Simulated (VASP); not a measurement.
# BP (R3m) in VASP: a series of runs

The runs below take BP through single point, with LDA.

Program: VASP 6.6.1. These are calculated values, not measurements. Logs are shortened: lines on timing, memory, paths and dates and some standing lists are left out, and cuts for length are marked.

**1. The cell of the first run**

It takes space group R3m (No. 160, trigonal). Conventional cell: a = 3.179 Å, b = 3.179 Å, c = 7.700 Å, α = 90.00°, β = 90.00°, γ = 120.00°. B (site symmetry 3m) has 4 P at 1.93 to 1.94 Å within 2.6 Å. P (site symmetry 3m) has 4 B at 1.93 to 1.94 Å within 2.6 Å.

**2. Single point, LDA**

Contents of INCAR:

```
ALGO = Normal ; EDIFF = 1E-6
ENCUT = 500 ; GGA_COMPAT = F
ISIF = 2 ; ISMEAR = 0
LASPH = T ; LCHARG = F
LREAL = F ; LWAVE = F
NBANDS = 11 ; NELM = 120
PREC = Accurate ; SIGMA = 0.01
```

Contents of KPOINTS:

```
k-points
0
Gamma
  9 9 9
```

Contents of POSCAR:

```
BP
1.0
   -0.0164583329      2.2311520371      2.2311520371
    2.2311520371     -0.0164583329      2.2311520371
    2.2311520371      2.2311520371     -0.0164583329
B P
1 1
Direct
   -0.0003578444     -0.0003578444     -0.0003578444
    0.2503578444      0.2503578444      0.2503578444
```

Potentials or basis: VASP PAW LDA potentials, release 64 (B, P).

Launch:

```console
> cat potpaw_LDA.64/B/POTCAR potpaw_LDA.64/P/POTCAR > POTCAR
> mpirun -np 1 vasp_std > vasp.out
```

OUTCAR:

```text
EDIFF = 1E-6
   ENCUT = 500
   ISIF = 2
   ISMEAR = 0
   LASPH = T
   LREAL = F
   NELM = 120
   PREC = Accurate

 ion  position               nearest neighbor table
   1  1.000  1.000  1.000-   2 1.93   2 1.94   2 1.94   2 1.94
   2  0.250  0.250  0.250-   1 1.93   1 1.94   1 1.94   1 1.94

  LATTYP: Found a trigonal (rhomboedric) cell.
 ALAT       =     3.1553683940
 COS(alpha) =     0.4926099900

  Lattice vectors:

 A1 = (  -0.0164583329,   2.2311520371,   2.2311520371)
 A2 = (   2.2311520371,  -0.0164583329,   2.2311520371)
 A3 = (   2.2311520371,   2.2311520371,  -0.0164583329)

Analysis of symmetry for initial positions (statically):
=====================================================================
 Subroutine PRICEL returns:
 Original cell was already a primitive cell.

 Routine SETGRP: Setting up the symmetry group for a
 trigonal (rhombohedral) supercell.

 Subroutine GETGRP returns: Found  6 space group operations
 (whereof  6 operations were pure point group operations)
 out of a pool of 12 trial point group operations.

The static configuration has the point symmetry C_3v.

Analysis of symmetry for dynamics (positions and initial velocities):
=====================================================================
 Subroutine PRICEL returns:
 Original cell was already a primitive cell.

 Routine SETGRP: Setting up the symmetry group for a
 trigonal (rhombohedral) supercell.

 Subroutine GETGRP returns: Found  6 space group operations
 (whereof  6 operations were pure point group operations)
 out of a pool of 12 trial point group operations.

The dynamic configuration has the point symmetry C_3v.

 Subroutine INISYM returns: Found  6 space group operations
 (whereof  6 operations are pure point group operations),
 and found     1 'primitive' translations

----------------------------------------------------------------------------------------

                                     Primitive cell

  volume of cell :      22.4593

  direct lattice vectors                    reciprocal lattice vectors
    -0.016458333  2.231152037  2.231152037    -0.221634954  0.223282018  0.223282018
     2.231152037 -0.016458333  2.231152037     0.223282018 -0.221634954  0.223282018
     2.231152037  2.231152037 -0.016458333     0.223282018  0.223282018 -0.221634954

  length of vectors
     3.155368394  3.155368394  3.155368394     0.385787211  0.385787211  0.385787211

  position of ions in fractional coordinates (direct lattice)
     0.999642156  0.999642156  0.999642156
     0.250357844  0.250357844  0.250357844

  ion indices of the primitive-cell ions
   primitive index   ion index
                 1           1
                 2           2

----------------------------------------------------------------------------------------

 KPOINTS: k-points

Automatic generation of k-mesh.
 Grid dimensions read from file:
 generate k-points for:    9    9    9

 Generating k-lattice:

  Cartesian coordinates                     Fractional coordinates (reciprocal lattice)
    -0.024626106  0.024809113  0.024809113     0.111111111 -0.000000000 -0.000000000
     0.024809113 -0.024626106  0.024809113    -0.000000000  0.111111111 -0.000000000
     0.024809113  0.024809113 -0.024626106    -0.000000000 -0.000000000  0.111111111

  Length of vectors
     0.042865246  0.042865246  0.042865246

  Shift w.r.t. Gamma in fractional coordinates (k-lattice)
     0.000000000  0.000000000  0.000000000

 Subroutine IBZKPT returns following result:
 ===========================================

 Found     85 irreducible k-points:

 Following reciprocal coordinates:
            Coordinates               Weight
  0.000000  0.000000  0.000000      1.000000
  0.111111 -0.000000 -0.000000      6.000000
  0.222222 -0.000000 -0.000000      6.000000
  0.333333 -0.000000 -0.000000      6.000000
  0.444444 -0.000000 -0.000000      6.000000
  0.111111  0.111111 -0.000000      6.000000
[... 16 lines left out ...]
 -0.333333  0.333333  0.000000      6.000000
  0.444444  0.444444 -0.000000      6.000000
 [... further k-points ...]
   k-points           NKPTS =     85   k-points in BZ     NKDIM =     85   number of bands    NBANDS=     11
   number of dos      NEDOS =    301   number of ions     NIONS =      2
   total plane-waves  NPLWV =  13824
   dimension x,y,z NGX =    24 NGY =   24 NGZ =   24
   dimension x,y,z NGXF=    48 NGYF=   48 NGZF=   48
   ions per type =               1   1
   NGX,Y,Z   is equivalent  to a cutoff of  12.64, 12.64, 12.64 a.u.
   NGXF,Y,Z  is equivalent  to a cutoff of  25.29, 25.29, 25.29 a.u.
 SYSTEM =  unknown system
   PREC   = accura    normal or accurate (medium, high low for compatibility)
   ISTART =      0    job   : 0-new  1-cont  2-samecut
   ICHARG =      2    charge: 1-file 2-atom 10-const
   ISPIN  =      1    spin polarized calculation?
   LNONCOLLINEAR =      F non collinear calculations
   LSORBIT =      F    spin-orbit coupling
   LASPH  =      T    aspherical Exc in radial PAW
   ENCUT  =  500.0 eV  36.75 Ry    6.06 a.u.   5.75  5.75  5.75*2*pi/ulx,y,z
   NELM   =    120;   NELMIN=  2; NELMDL= -5     # of ELM steps
   EDIFF  = 0.1E-05   stopping-criterion for ELM
   LREAL  =      F    real-space projection
   EDIFFG = 0.1E-04   stopping-criterion for IOM
   NSW    =      0    number of steps for IOM
   IBRION =     -1    ionic relax: 0-MD 1-quasi-New 2-CG
   NFREE  =      0    steps in history (QN), initial steepest desc. (CG)
   ISIF   =      2    stress and relaxation
   ISYM   =      2    0-nonsym 1-usesym 2-fastsym
   POTIM  = 0.5000    time-step for ionic-motion
   TEBEG  =    0.0;   TEEND  =   0.0 temperature during run
   PSTRESS=    0.0 pullay stress
   NELECT =       8.0000    total number of electrons
   NUPDOWN=      -1.0000    fix difference up-down
   EMIN   =  10.00;   EMAX   =-10.00  energy-range for DOS
   EFERMI =   0.00;   METHOD = LEGACY
   ISMEAR =     0;   SIGMA  =   0.01  broadening in eV -4-tet -1-fermi 0-gaus
   EFERMI_NEDOS =   21; number of points for ismear=-14 and -15
   IALGO  =     38    algorithm
   IMIX   =      4    mixing-type and parameters
     AMIX     =   0.40;   BMIX     =  1.00
     AMIX_MAG =   1.60;   BMIX_MAG =  1.00
  volume/ion in A,a.u.               =      11.23        75.78
  Fermi-wavevector in a.u.,A,eV,Ry     =   1.160485  2.192998 18.323296  1.346724
  Thomas-Fermi vector in A             =   2.297066
   LORBIT       =      0    0 simple, 1 ext, 2 COOP (PROOUT), +10 PAW based schemes
   GGA     = CA    functional components
   LHFCALC =     F    Hartree Fock is set to
   AEXX    =    0.0000 exact exchange contribution
   IVDW    =     0    specifies the selected vdW correction
   LEPSILON=     F    determine dielectric tensor
   LRPA    =     F    only Hartree local field effects (RPA)
 non-spin polarized calculation
 Gauss-broadening in eV      SIGMA  =   0.01
  energy-cutoff  :      500.00
  volume of cell :       22.46
 maximum number of plane-waves:       578
   NGX = 11   NGY = 11   NGZ = 11

 number of electron       8.0000001 magnetization

 Free energy of the ion-electron system (eV)
  ---------------------------------------------------
  ext. energy  EPLUGINS =         0.00000000
  ---------------------------------------------------
  free energy    TOTEN  =       -14.39555656 eV

  energy without entropy =      -14.39555656  energy(sigma->0) =      -14.39555656

 E-fermi :   8.1064     XC(G=0): -11.2515

 val. band max:        7.9535456831   @ k =   0.0000   0.0000   0.0000
 cond. band min:       9.0244656798   @ k =   0.4444   0.4444  -0.0000
 fundamental gap:      1.0709199967
 Fermi energy:         8.1063596996

 k-point     1 :       0.0000    0.0000    0.0000
  band No.  band energies     occupation
      1      -7.8589      2.00000
      2       7.8485      2.00000
      3       7.8485      2.00000
      4       7.9535      2.00000
      5      11.2647      0.00000
      6      11.2647      0.00000
      7      11.4428      0.00000
      8      15.8682      0.00000
      9      19.4256      0.00000
     10      20.1833      0.00000
     11      20.1833      0.00000

 k-point     2 :       0.1111   -0.0000   -0.0000
  band No.  band energies     occupation
      1      -7.6310      2.00000
      2       6.2834      2.00000
      3       7.4935      2.00000
      4       7.5799      2.00000
      5      11.7638      0.00000
      6      11.8175      0.00000
      7      11.9457      0.00000
      8      16.4210      0.00000
      9      19.3136      0.00000
     10      19.3679      0.00000
     11      20.1221      0.00000

 k-point     3 :       0.2222   -0.0000   -0.0000
  band No.  band energies     occupation
      1      -6.9576      2.00000
      2       3.5899      2.00000
      3       6.8712      2.00000
      4       6.9414      2.00000
      5      12.0982      0.00000
      6      12.5384      0.00000
      7      12.6723      0.00000
      8      17.5105      0.00000
      9      18.7582      0.00000
     10      18.9046      0.00000
     11      20.9978      0.00000

 k-point     4 :       0.3333   -0.0000   -0.0000
  band No.  band energies     occupation
      1      -5.8885      2.00000
      2       0.9788      2.00000
      3       6.3808      2.00000
      4       6.4345      2.00000
      5      12.0387      0.00000
      6      12.7331      0.00000
      7      12.8414      0.00000
      8      18.0478      0.00000
      9      19.7908      0.00000
     10      20.0066      0.00000
     11      21.5395      0.00000
[... 239 lines left out ...]
 k-point    22 :      -0.4444    0.3333    0.0000
  band No.  band energies     occupation
      1      -3.1304      2.00000
      2      -0.2101      2.00000
      3       1.8530      2.00000
      4       4.2660      2.00000
      5       9.9428      0.00000
      6      13.1345      0.00000
      7      17.7135      0.00000
      8      18.3455      0.00000
      9      20.8229      0.00000
     10      22.0471      0.00000
     11      26.3729      0.00000

 k-point    23 :      -0.3333    0.3333    0.0000
  band No.  band energies     occupation
      1      -3.2822      2.00000
      2      -0.0264      2.00000
      3       1.2830      2.00000
      4       4.7870      2.00000
      5      10.5169      0.00000
      6      16.0369      0.00000
      7      16.5843      0.00000
      8      17.9617      0.00000
      9      18.5407      0.00000
     10      19.8100      0.00000
     11      26.8216      0.00000

 k-point    24 :       0.4444    0.4444   -0.0000
  band No.  band energies     occupation
      1      -3.3621      2.00000
      2      -0.1764      2.00000
      3       3.6444      2.00000
      4       3.7738      2.00000
      5       9.0245      0.00000
      6       9.6866      0.00000
      7      19.8199      0.00000
      8      19.8715      0.00000
      9      23.1720      0.00000
     10      24.6019      0.00000
     11      26.5651      0.00000

 [... further k-points ...]

------------------------ aborting loop because EDIFF is reached ----------------------------------------

  FORCE on cell =-STRESS in cart. coord.  units (eV):
  Direction    XX          YY          ZZ          XY          YZ          ZX
  --------------------------------------------------------------------------------------
  -------------------------------------------------------------------------------------
  Total        0.1835284      0.1835284      0.1835284      0.2030904      0.2030904      0.2030904
  in kB       13.0923447     13.0923447     13.0923447     14.4878374     14.4878374     14.4878374
  external PRESSURE =      13.0923447 kB  Pullay stress =       0.0000000 kB

 VOLUME and BASIS-vectors are now :
 -----------------------------------------------------------------------------
  energy-cutoff  :      500.00
  volume of cell :       22.46
      direct lattice vectors                 reciprocal lattice vectors
    -0.016458333  2.231152037  2.231152037    -0.221634954  0.223282018  0.223282018
     2.231152037 -0.016458333  2.231152037     0.223282018 -0.221634954  0.223282018
     2.231152037  2.231152037 -0.016458333     0.223282018  0.223282018 -0.221634954

 POSITION                                       TOTAL-FORCE (eV/Angst)
 -----------------------------------------------------------------------------------
      4.44425      4.44425      4.44425         0.000514      0.000514      0.000514
      1.11305      1.11305      1.11305        -0.000514     -0.000514     -0.000514
 -----------------------------------------------------------------------------------
    total drift:                                0.000042      0.000042      0.000042

  FREE ENERGIE OF THE ION-ELECTRON SYSTEM (eV)
  ---------------------------------------------------
  free  energy   TOTEN  =       -14.3955565584 eV

  energy  without entropy=      -14.3955565584  energy(sigma->0) =      -14.39555656
```

It took 11 s on 1 thread of Intel Xeon 8481C, shared host; peak memory 0.13 GiB.

Results:

```
Free energy            : -14.3956 eV
Pressure               : 1.3 GPa
Band gap on the k mesh : 1.07 eV (least direct gap 3.31 eV)
```

Levels at points of the mesh, in eV from the valence-band top:
| k point | band 2 | band 3 | band 4 | band 5 | band 6 | band 7 |
| --- | --- | --- | --- | --- | --- | --- |
| (0.00, 0.00, 0.00) | -0.11 | -0.11 | 0.00 | 3.31 | 3.31 | 3.49 |

**3. Single point, LDA (strained cell)**

Contents of INCAR:

```
SYSTEM = BP
PREC = Accurate
ENCUT = 500
EDIFF = 1E-6
ISMEAR = 0
SIGMA = 0.02
LREAL = .FALSE.
LASPH = .TRUE.
NELM = 120
ALGO = Normal
ISIF = 2
LWAVE = .FALSE.
LCHARG = .FALSE.
GGA = CA
NBANDS = 11
GGA_COMPAT = .FALSE.
```

Contents of KPOINTS:

```
Automatic mesh
0
G
  9 9 9
  0 0 0
```

POSCAR is that of step 2.

Potentials or basis: VASP PAW LDA potentials, release 64 (B, P).

Launch:

```console
> cat potpaw_LDA.64/B/POTCAR potpaw_LDA.64/P/POTCAR > POTCAR
> mpirun -np 1 vasp_std > vasp.out
```

Wall time 18 s (1 thread of Intel Xeon 8481C, shared host); peak memory 0.13 GiB.

The run converged. Its results:

```yaml
Free_energy: -14.3956 eV
Pressure: 1.3 GPa
Band_gap_on_the_k_mesh: 1.07 eV (least direct gap 3.31 eV)
```

Stress tensor (GPa, compression positive):
```
1.31 1.45 1.45
1.45 1.31 1.45
1.45 1.45 1.31
```

Levels at points of the mesh, in eV from the valence-band top:
```tsv
k point	band 1	band 2	band 3	band 4	band 5	band 6	band 7	band 8	band 9
(0.00, 0.00, 0.00)	-15.81	-0.11	-0.11	0.00	3.31	3.31	3.49	7.91	11.47
```

Caveat: the cell differs from its parent crystal (strained cell).
